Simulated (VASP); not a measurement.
Set up this calculation in VASP 6.6.1, as the native input.

```yaml
Task: single point
Functional: PBE
Potentials_or_basis: VASP PAW PBE potentials, release 64 (O, Zr_sv)
Cutoff: 520 eV
k_mesh: 5 × 5 × 1
Occupations: gaussian, width 0.03 eV
Spin: no spin polarisation
Dipole_correction: yes
Further_INCAR_settings: ALGO = Normal; EDIFF = 1e-06; NBANDS = 87; NELMDL = -8
```

The structure of ZrO2 lies in POSCAR:

```
ZrO2
1.0
    3.6379009097      0.0000000000      0.0000000000
    0.0000000000      3.6379009097      0.0000000000
    0.0000000000      0.0000000000     29.1801520738
O Zr
12 6
Direct
    0.7500000000      0.7500000000      0.2398759647
    0.2500000000      0.2500000000      0.3028494174
    0.7500000000      0.7500000000      0.3307347328
    0.2500000000      0.2500000000      0.3968091943
    0.7500000000      0.7500000000      0.4208632259
    0.2500000000      0.2500000000      0.4884374211
    0.7500000000      0.7500000000      0.5115625597
    0.2500000000      0.2500000000      0.5791367565
    0.7500000000      0.7500000000      0.6031907921
    0.2500000000      0.2500000000      0.6692652622
    0.7500000000      0.7500000000      0.6971505883
    0.2500000000      0.2500000000      0.7601240419
    0.7500000000      0.2500000000      0.2715784804
    0.2500000000      0.7500000000      0.3633811738
    0.7500000000      0.2500000000      0.4545522289
    0.2500000000      0.7500000000      0.5454477873
    0.7500000000      0.2500000000      0.6366188393
    0.2500000000      0.7500000000      0.7284215334
```

The input as run:

INCAR

```
PREC = Accurate
ENCUT = 520
EDIFF = 1E-6
ISMEAR = 0
SIGMA = 0.03
LREAL = False
LASPH = True
NELM = 120
ALGO = Normal
ISIF = 2
LWAVE = False
LCHARG = False
LDIPOL = True
IDIPOL = 3
DIPOL = 0.5 0.5 0.500
GGA = PE
NBANDS = 87
GGA_COMPAT = False
NELMDL = -8
```

KPOINTS

```
Automatic mesh
0
Gamma
  5 5 1
```

Potentials or basis: VASP PAW PBE potentials, release 64 (O, Zr_sv).

The run is started by

```sh
$ cat potpaw_PBE.64/O/POTCAR potpaw_PBE.64/Zr_sv/POTCAR > POTCAR
$ mpirun -np 1 vasp_std > vasp.out
```

It gave:

| Item | Value |
| --- | --- |
| Largest force | 0.042 eV/Å |
| Band gap on the k mesh | 3.70 eV (least direct gap 3.83 eV) |

Wall time 17 min on 1 thread of Oxide Virtual Turin-like Processor, on a shared host, peak memory 0.48 GiB.
